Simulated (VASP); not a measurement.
# O (Fd-3m) in VASP: settings compared, part 2 of 2

VASP 6.6.1. The steps go on from the part before.

## Step 4: Single point, PBE

Input file INCAR:

```
SYSTEM = O
PREC = Accurate
ENCUT = 600
EDIFF = 1E-6
ISMEAR = 0
SIGMA = 0.1
LREAL = .False.
LASPH = .True.
NELM = 120
ALGO = Normal
ISIF = 2
LWAVE = .False.
LCHARG = .False.
GGA = PE
NBANDS = 13
GGA_COMPAT = .False.
```

Input file KPOINTS:

```
regular mesh
0
Gamma
  10 10 10
  0 0 0
```

Input file POSCAR:

```
O
1.0
    0.0000000000      2.1708564400      2.1708564400
    2.1708564400      0.0000000000      2.1708564400
    2.1708564400      2.1708564400      0.0000000000
O
2
Direct
    0.2650000000      1.0510000000      0.9330000000
    0.0150000000      0.8010000000      0.6830000000
```

Potentials or basis: VASP PAW PBE potentials, release 64 (O).

The run is started by

```
$ cat potpaw_PBE.64/O/POTCAR > POTCAR
$ mpirun -np 1 vasp_std > vasp.out
```

OUTCAR:

```text
SYSTEM = O
   PREC = Accurate
   ENCUT = 600
   EDIFF = 1E-6
   ISMEAR = 0
   LREAL = .False.
   LASPH = .True.
   NELM = 120
   ISIF = 2
   GGA = PE

 ion  position               nearest neighbor table
   1  0.265  0.051  0.933-   2 1.88   2 1.88   2 1.88   2 1.88
   2  0.015  0.801  0.683-   1 1.88   1 1.88   1 1.88   1 1.88

  LATTYP: Found a face centered cubic cell.
 ALAT       =     4.3417128800

  Lattice vectors:

 A1 = (   0.0000000000,   2.1708564400,   2.1708564400)
 A2 = (   2.1708564400,   0.0000000000,   2.1708564400)
 A3 = (   2.1708564400,   2.1708564400,   0.0000000000)

Analysis of symmetry for initial positions (statically):
=====================================================================
 Subroutine PRICEL returns:
 Original cell was already a primitive cell.

 Routine SETGRP: Setting up the symmetry group for a
 face centered cubic supercell.

 Subroutine GETGRP returns: Found 48 space group operations
 (whereof  1 operations were pure point group operations)
 out of a pool of 48 trial point group operations.

The static configuration has the point symmetry C_1 .
 The point group associated with its full space group is O_h .

Analysis of symmetry for dynamics (positions and initial velocities):
=====================================================================
 Subroutine PRICEL returns:
 Original cell was already a primitive cell.

 Routine SETGRP: Setting up the symmetry group for a
 face centered cubic supercell.

 Subroutine GETGRP returns: Found 48 space group operations
 (whereof  1 operations were pure point group operations)
 out of a pool of 48 trial point group operations.

The dynamic configuration has the point symmetry C_1 .
 The point group associated with its full space group is O_h .

 Subroutine INISYM returns: Found 48 space group operations
 (whereof  1 operations are pure point group operations),
 and found     1 'primitive' translations

[... 122 lines left out ...]
   IVDW    =     0    specifies the selected vdW correction
   LEPSILON=     F    determine dielectric tensor
   LRPA    =     F    only Hartree local field effects (RPA)
 non-spin polarized calculation
 Gauss-broadening in eV      SIGMA  =   0.10
  energy-cutoff  :      600.00
  volume of cell :       20.46
 maximum number of plane-waves:       701
 NGX is ok and might be reduce to    28

 number of electron      12.0000001 magnetization

 Free energy of the ion-electron system (eV)
  ---------------------------------------------------
  ext. energy  EPLUGINS =         0.00000000
  ---------------------------------------------------
  free energy    TOTEN  =        -6.17775262 eV

  energy without entropy =       -6.17021113  energy(sigma->0) =       -6.17398187

 E-fermi :   0.8826     XC(G=0): -10.1625

 val. band max:        0.8390334337   @ k =  -0.3000   0.2000   0.0000
 cond. band min:       0.8948013112   @ k =   0.2000   0.1000   0.0000
 fundamental gap:      0.0557678775
 Fermi energy:         0.8825922549

 k-point     1 :       0.0000    0.0000    0.0000
  band No.  band energies     occupation
      1     -20.9377      2.00000
      2     -12.5760      2.00000
      3      -3.0556      2.00000
      4      -3.0556      2.00000
      5      -3.0556      2.00000
      6       0.2005      2.00000
      7       0.2005      2.00000
      8       0.2005      2.00000
      9      10.8758      0.00000
     10      24.8395      0.00000
     11      24.8395      0.00000
     12      24.8395      0.00000
     13      25.2575      0.00000
[... 354 lines left out ...]
  band No.  band energies     occupation
      1     -19.0169      2.00000
      2     -15.5288      2.00000
      3      -5.0161      2.00000
      4      -4.7968      2.00000
      5      -1.7101      2.00000
      6      -0.7894      2.00000
      7       2.2299      0.00000
      8       2.2799      0.00000
      9      13.8844      0.00000
     10      15.4794      0.00000
     11      24.3686      0.00000
     12      24.4212      0.00000
     13      28.0330      0.00000

 [... further k-points ...]

------------------------ aborting loop because EDIFF is reached ----------------------------------------

  FORCE on cell =-STRESS in cart. coord.  units (eV):
  Direction    XX          YY          ZZ          XY          YZ          ZX
  --------------------------------------------------------------------------------------
  -------------------------------------------------------------------------------------
  Total        0.6898098      0.6898098      0.6898098      0.0000000     -0.0000000      0.0000000
  in kB       54.0152791     54.0152791     54.0152791      0.0000000     -0.0000000      0.0000000
  external PRESSURE =      54.0152791 kB  Pullay stress =       0.0000000 kB

 VOLUME and BASIS-vectors are now :
 -----------------------------------------------------------------------------
  energy-cutoff  :      600.00
  volume of cell :       20.46
      direct lattice vectors                 reciprocal lattice vectors
     0.000000000  2.170856440  2.170856440    -0.230323844  0.230323844  0.230323844
     2.170856440  0.000000000  2.170856440     0.230323844 -0.230323844  0.230323844
     2.170856440  2.170856440  0.000000000     0.230323844  0.230323844 -0.230323844

 POSITION                                       TOTAL-FORCE (eV/Angst)
 -----------------------------------------------------------------------------------
      2.13612      2.60069      0.68599        -0.000000     -0.000000     -0.000000
      3.22155      1.51526      1.77142         0.000000      0.000000      0.000000
 -----------------------------------------------------------------------------------
    total drift:                                0.000001      0.000001     -0.000015

  FREE ENERGIE OF THE ION-ELECTRON SYSTEM (eV)
  ---------------------------------------------------
  free  energy   TOTEN  =        -6.1777526157 eV

  energy  without entropy=       -6.1702111269  energy(sigma->0) =       -6.17398187
```

stdout:

```text
POSCAR found type information on POSCAR O
 POSCAR found :  1 types and       2 ions
 scaLAPACK will be used
 LDA part: xc-table for (Slater+PW92), standard interpolation
 POSCAR, INCAR and KPOINTS ok, starting setup
 FFT: planning ... GRIDC
 FFT: planning ... GRID_SOFT
 FFT: planning ... GRID
 WAVECAR not read
 entering main loop
```

Wall time 20 s (1 thread of Intel Xeon Platinum 8259CL at 2.50GHz (Skylake/Cascade Lake), shared host); peak memory 0.15 GiB.

Results:

```yaml
Free_energy: -6.1778 eV
Pressure: 5.4 GPa
Band_gap_on_the_k_mesh: zero (bands 6 and 7 overlap by 1.13 eV)
```

Levels at points of the mesh, in eV from the Fermi level:
```tsv
k point	band 4	band 5	band 6	band 7	band 8	band 9
(0.00, 0.00, 0.00)	-3.94	-3.94	-0.68	-0.68	-0.68	9.99
(0.50, 0.00, 0.00)	-4.91	-4.91	0.45	0.45	1.24	13.53
(0.50, 0.50, 0.00)	-6.04	-2.23	-2.23	1.81	1.81	13.53
```

Caveat: the cell stands under pressure.

The gap in the log of VASP goes by the Fermi energy; the results here count the filled bands.